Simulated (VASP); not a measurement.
Here is a VASP 6.6.1 calculation.

File INCAR:

```
SYSTEM = CdS
  PREC = Accurate
  ENCUT = 500
  EDIFF = 1E-6
  ISMEAR = 0
  SIGMA = 0.02
  LREAL = .False.
  LASPH = .True.
  NELM = 120
  ALGO = Normal
  ISIF = 2
  LWAVE = .False.
  LCHARG = .False.
  GGA = PE
  NBANDS = 16
  GGA_COMPAT = .False.
```

KPOINTS

```
Automatic mesh
0
Gamma
  8 8 8
  0 0 0
```

Contents of POSCAR:

```
CdS
1.0
    0.0000000000      2.9634018999      2.9634018999
    2.9634018999      0.0000000000      2.9634018999
    2.9634018999      2.9634018999      0.0000000000
Cd S
1 1
Direct
    0.0000000000      0.0000000000      0.0000000000
    0.2500000000      0.2500000000      0.2500000000
```

Potentials or basis: VASP PAW PBE potentials, release 64 (Cd, S).

Command:

```sh
$ cat potpaw_PBE.64/Cd/POTCAR potpaw_PBE.64/S/POTCAR > POTCAR
$ mpirun -np 1 vasp_std > vasp.out
```

Problem. What does it give for the pressure?

Solution. 0.3 GPa.

Problem. What does it give for the band gap on the k mesh?

Solution. 1.04 eV.

Timing: the PBE single point behind this (2 atoms in its input) took 30 s (wall time) on one MPI rank of Intel Xeon 8481C. The host was shared, so the time is rough.
